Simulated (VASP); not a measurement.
# ErGe2Pd2 (P1) in VASP: single point with PBE

Aim: the single point of ErGe2Pd2 with PBE.

Program: VASP 6.6.1. These are calculated values, not measurements. Logs are shortened: lines on timing, memory, paths and dates and some standing lists are left out, and cuts for length are marked.

## (1) The cell of the first run

The typed cell holds 5 atoms: a = 4.137 Å, b = 4.135 Å, c = 5.921 Å, α = 71.20°, β = 69.22°, γ = 90.08°.

## (2) Single point, PBE, collinear spin, ferromagnetic start

File INCAR:

```
ALGO     = Normal         # electronic algorithm
EDIFF    = 1E-6           # SCF threshold, eV
ENCUT    = 520            # plane-wave cutoff, eV
GGA      = PE             # functional
ISIF     = 2              # what is computed and relaxed
ISMEAR   = -1             # smearing method
ISPIN    = 2              # spin polarisation
LASPH    = True           # aspherical terms in the spheres
LCHARG   = False          # write CHGCAR
LMAXMIX  = 6              # l up to which the mixer works
LORBIT   = 11             # projections on sites
LREAL    = False          # projectors in reciprocal space
LWAVE    = False          # write WAVECAR
MAGMOM   = 2.79 0 0 0 0   # initial moments
NBANDS   = 47             # bands
NELM     = 150            # most SCF steps
PREC     = Accurate       # precision mode
SIGMA    = 0.1            # smearing width, eV
```

File KPOINTS:

```
Automatic mesh
0
Gamma
  5 5 4
  0.5 0.5 0.5
```

File POSCAR:

```
ErGe2Pd2
1.0
   -0.0027060000      4.1374610000     -0.0139400000
    4.1340760000     -0.0027060000      0.0625320000
    1.9877390000      2.0847540000     -5.1728550000
Er Pd Ge
1 2 2
Direct
    0.9701830000      0.9449700000      0.0148770000
    0.7303800000      0.2287980000      0.5205030000
    0.2401300000      0.7599340000      0.4842870000
    0.4093930000      0.4110480000      0.2407120000
    0.5875440000      0.6059600000      0.7551740000
```

Potentials or basis: VASP PAW PBE potentials, release 64 (Er, Pd, Ge_d).

Started as:

```bash
$ cat potpaw_PBE.64/Er/POTCAR potpaw_PBE.64/Pd/POTCAR potpaw_PBE.64/Ge_d/POTCAR > POTCAR
$ mpirun -np 1 vasp_std > vasp.out
```

OUTCAR:

```text
EDIFF = 1E-6
   ENCUT = 520
   GGA = PE
   ISIF = 2
   ISMEAR = -1
   ISPIN = 2
   LASPH = True
   LORBIT = 11
   LREAL = False
   NELM = 150
   PREC = Accurate

 ion  position               nearest neighbor table
   1  0.970  0.945  0.015-   4 2.82   5 3.08   4 3.13   5 3.15   3 3.18   4 3.22   3 3.22   3 3.28
                             2 3.28   5 3.29   2 3.30   2 3.33   2 3.39   3 3.63
   2  0.730  0.229  0.521-   5 2.35   4 2.42   5 2.45   4 2.66   3 2.87   3 2.91   3 2.95   3 3.00
                             1 3.28   1 3.30   1 3.33   1 3.39
   3  0.240  0.760  0.484-   4 2.30   5 2.45   5 2.56   4 2.57   2 2.87   2 2.91   2 2.95   2 3.00
                             1 3.18   1 3.22   1 3.28   1 3.63
   4  0.409  0.411  0.241-   3 2.30   2 2.42   5 2.54   3 2.57   2 2.66   1 2.82   1 3.13   1 3.22

   5  0.588  0.606  0.755-   2 2.35   2 2.45   3 2.45   4 2.54   3 2.56   1 3.08   1 3.15   1 3.29

  LATTYP: Found a triclinic cell.
 ALAT       =     4.1374853683
 B/A-ratio  =     2.0157686512
 C/A-ratio  =     2.4376937362
 COS(alpha) =     0.0001076545
 COS(beta)  =     0.6127075947
 COS(gamma) =     0.7479851182

  Lattice vectors:

 A1 = (  -0.0027060000,   4.1374610000,  -0.0139400000)
 A2 = (   1.9850330000,   6.2222150000,  -5.1867950000)
 A3 = (  -6.1272270000,   6.1928740000,   5.0824430000)

Analysis of symmetry for initial positions (statically):
=====================================================================
 Subroutine PRICEL returns:
 Original cell was already a primitive cell.

 Routine SETGRP: Setting up the symmetry group for a
 triclinic supercell.

 Subroutine GETGRP returns: Found  1 space group operations
 (whereof  1 operations were pure point group operations)
 out of a pool of  2 trial point group operations.

The static configuration has the point symmetry C_1 .

Analysis of symmetry for dynamics (positions and initial velocities):
=====================================================================
 Subroutine PRICEL returns:
 Original cell was already a primitive cell.

 Routine SETGRP: Setting up the symmetry group for a
 triclinic supercell.

 Subroutine GETGRP returns: Found  1 space group operations
 (whereof  1 operations were pure point group operations)
 out of a pool of  2 trial point group operations.

The dynamic configuration has the point symmetry C_1 .

Analysis of structural, dynamic, and magnetic symmetry:
=====================================================================
 Subroutine PRICEL returns:
 Original cell was already a primitive cell.

[... 147 lines left out ...]
 maximum number of plane-waves:      2406
 NGX is ok and might be reduce to    32
   NGX = 15   NGY = 15   NGZ = 21

 number of electron      70.0000005 magnetization       2.5516985

 Free energy of the ion-electron system (eV)
  ---------------------------------------------------
  ext. energy  EPLUGINS =         0.00000000
  ---------------------------------------------------
  free energy    TOTEN  =       -27.96469023 eV

  energy without entropy =      -27.75584897  energy(sigma->0) =      -27.86026960

 E-fermi :   7.3988     XC(G=0): -11.9756

 val. band max:        7.3939616720   @ k =   0.1000   0.5000   0.3750
 cond. band min:       7.4024201879   @ k =  -0.3000   0.5000   0.3750
 fundamental gap:      0.0084585159
 Fermi energy:         7.3987623603

 spin component 1

 k-point     1 :       0.1000    0.1000    0.1250
  band No.  band energies     occupation
      1     -42.1465      1.00000
      2     -17.1996      1.00000
      3     -17.1496      1.00000
      4     -17.1460      1.00000
      5     -17.0878      1.00000
      6     -17.0829      1.00000
[... 1189 lines left out ...]
     46      14.5759      0.00000
     47      15.1050      0.00000

 [... further k-points ...]

 spin component 2

 k-point     1 :       0.1000    0.1000    0.1250
  band No.  band energies     occupation
      1     -41.0151      1.00000
      2     -17.1997      1.00000
      3     -17.1455      1.00000
      4     -17.1436      1.00000
      5     -17.0854      1.00000
      6     -17.0816      1.00000
[... 1189 lines left out ...]
     46      14.6604      0.00000
     47      15.2072      0.00000

 [... further k-points ...]

------------------------ aborting loop because EDIFF is reached ----------------------------------------

  FORCE on cell =-STRESS in cart. coord.  units (eV):
  Direction    XX          YY          ZZ          XY          YZ          ZX
  --------------------------------------------------------------------------------------
  -------------------------------------------------------------------------------------
  Total        7.9610597      4.9031660      3.7536029     -0.0323313     -0.6569978     -2.3344549
  in kB      143.5183199     88.3920194     67.6682260     -0.5828537    -11.8440545    -42.0844782
  external PRESSURE =      99.8595218 kB  Pullay stress =       0.0000000 kB

 VOLUME and BASIS-vectors are now :
 -----------------------------------------------------------------------------
  energy-cutoff  :      520.00
  volume of cell :       88.87
      direct lattice vectors                 reciprocal lattice vectors
    -0.002706000  4.137461000 -0.013940000    -0.001309340  0.242020198  0.097035380
     4.134076000 -0.002706000  0.062532000     0.240491642  0.000469281  0.092601272
     1.987739000  2.084754000 -5.172855000     0.002910709 -0.000646532 -0.192458928

 POSITION                                       TOTAL-FORCE (eV/Angst)
 -----------------------------------------------------------------------------------
      3.93352      4.04255     -0.03139         0.961512      0.504920      0.506322
      1.97852      4.10642     -2.68836        -0.489486      0.749848      0.405983
      4.10361      2.00109     -2.46097         1.282030     -0.446849     -0.639934
      2.17667      2.19456     -1.22517        -2.183107     -1.246057      1.039075
      4.00458      4.00365     -3.87670         0.429050      0.438139     -1.311446
 -----------------------------------------------------------------------------------
    total drift:                                0.000785      0.000609      0.000149

  FREE ENERGIE OF THE ION-ELECTRON SYSTEM (eV)
  ---------------------------------------------------
  free  energy   TOTEN  =       -27.9646902281 eV

  energy  without entropy=      -27.7558489688  energy(sigma->0) =      -27.86026960

 total charge

# of ion       s       p       d       f       tot
--------------------------------------------------
    1        2.062   5.791   0.414  11.317  19.585
    2        0.517   0.606   8.604   0.000   9.728
    3        0.521   0.610   8.609   0.000   9.740
    4        1.129   1.283  10.088   0.000  12.500
    5        1.122   1.266  10.087   0.000  12.474
--------------------------------------------------
tot          5.351   9.557  37.801  11.317  64.026

 magnetization (x)

# of ion       s       p       d       f       tot
--------------------------------------------------
    1        0.000  -0.021   0.026   2.505   2.512
    2       -0.001  -0.001   0.003   0.000   0.001
    3       -0.001  -0.002   0.005   0.000   0.002
    4       -0.001  -0.002   0.000   0.000  -0.003
    5       -0.001  -0.001   0.000   0.000  -0.002
--------------------------------------------------
tot         -0.003  -0.027   0.034   2.505   2.510
```

OSZICAR:

```text
N       E                     dE             d eps       ncg     rms          rms(c)
DAV:   1     0.740822985207E+03    0.74082E+03   -0.27424E+04 15766   0.702E+03
DAV:   2     0.138815234103E+03   -0.60201E+03   -0.55697E+03 13176   0.142E+03
DAV:   3    -0.820014681187E+01   -0.14702E+03   -0.13941E+03 12679   0.293E+02
[... 12 lines left out ...]
DAV:  57    -0.279646778740E+02   -0.31804E-05   -0.39854E-06  5602   0.896E-02    0.689E-03
DAV:  58    -0.279646811201E+02   -0.32461E-05   -0.40155E-06  5924   0.897E-02    0.667E-03
DAV:  59    -0.279646834838E+02   -0.23638E-05   -0.15831E-06  5069   0.555E-02    0.627E-03
DAV:  60    -0.279646875196E+02   -0.40358E-05   -0.32433E-05 11528   0.252E-01    0.120E-02
DAV:  61    -0.279646900371E+02   -0.25175E-05   -0.42355E-06  8285   0.762E-02    0.104E-02
DAV:  62    -0.279646902281E+02   -0.19100E-06   -0.13584E-06  5971   0.102E-02
   1 F= -.27964690E+02 E0= -.27860270E+02  d E =-.208841E+00  mag=     2.5517
```

Wall time 20 min (1 thread of Intel Xeon 6975P-C (Granite Rapids), shared host); peak memory 0.51 GiB.

What came out:

```
Free energy                                           : -27.9647 eV
Pressure                                              : 10.0 GPa
Largest force                                         : 2.720 eV/Å
Net moment                                            : 2.55 μB per cell
Site moments                                          : Er +2.51; Pd +0.00; Ge -0.00 μB
Valence electrons inside the program's atomic spheres : Er 19.59; Pd 9.73, 9.74; Ge 12.50, 12.47
```

Forces on the atoms (eV/Å):
```
Er   0.962  0.505  0.506
Pd  -0.489  0.750  0.406
Pd   1.282 -0.447 -0.640
Ge  -2.183 -1.246  1.039
Ge   0.429  0.438 -1.311
```

Stress tensor (GPa, compression positive):
```
14.35 -0.06 -4.21
-0.06  8.84 -1.18
-4.21 -1.18  6.77
```

Levels at points of the mesh, in eV from the Fermi level:
Spin up:
```
           k point  band 34  band 35  band 36  band 37  band 38  band 39
(0.10, 0.10, 0.12)    -2.03    -0.94    -0.55    -0.16     0.91     2.59
```
Spin down:
```tsv
k point	band 31	band 32	band 33	band 34	band 35	band 36
(0.10, 0.10, 0.12)	-0.88	-0.78	-0.53	-0.15	0.12	0.21
```

Caveat: the magnetic or orbital state may not be the lowest; the cell stands under pressure; spin-orbit coupling is left out, which moves the levels of the heavy elements; semilocal functionals describe open f shells poorly, which spoils levels, moments and volumes; forces of over 1 eV/Å act on the atoms, so gaps and moduli don't describe the material at rest. The state reached can hang on the start; a lower one may exist.
